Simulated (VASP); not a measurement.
Write the native input for VASP 6.6.1 that does the following.

```yaml
Task: single point
Functional: PBEsol
Potentials_or_basis: VASP PAW PBE potentials, release 64 (In_d, As)
Cutoff: 500 eV
k_mesh: 10 × 10 × 10
Occupations: gaussian, width 0.1 eV
Spin: no spin polarisation
Dipole_correction: no
Further_INCAR_settings: ALGO = Normal; EDIFF = 1e-06; NBANDS = 16
```

The structure of InAs lies in POSCAR:

```
InAs
1.0
    0.0000000000      3.0453321810      3.0453321810
    3.0453321810      0.0000000000      3.0453321810
    3.0453321810      3.0453321810      0.0000000000
In As
1 1
Direct
    0.0000000000      0.0000000000      0.0000000000
    0.2500000000      0.2500000000      0.2500000000
```

The input as run:

INCAR

```
ALGO = Normal ; EDIFF = 1E-6
ENCUT = 500 ; GGA = PS
GGA_COMPAT = F ; ISIF = 2
ISMEAR = 0 ; LASPH = T
LCHARG = F ; LREAL = F
LWAVE = F ; NBANDS = 16
NELM = 120 ; PREC = Accurate
SIGMA = 0.1
```

KPOINTS

```
k-points
0
Gamma
  10 10 10
```

Potentials or basis: VASP PAW PBE potentials, release 64 (In_d, As).

Command:

```bash
$ cat potpaw_PBE.64/In_d/POTCAR potpaw_PBE.64/As/POTCAR > POTCAR
$ mpirun -np 1 vasp_std > vasp.out
```

It gave:

```
Pressure               : 0.0 GPa
Band gap on the k mesh : zero (filled and empty bands touch)
```

Caveat: semilocal functionals underestimate gaps, and a narrow one can read as zero; the PAW data sets were made with another functional, which shifts forces and pressure a little; spin-orbit coupling is left out, which moves the levels of the heavy elements.

Run time: 18 s on 1 thread of Intel Xeon 8481C (shared host), peak memory 0.19 GiB.
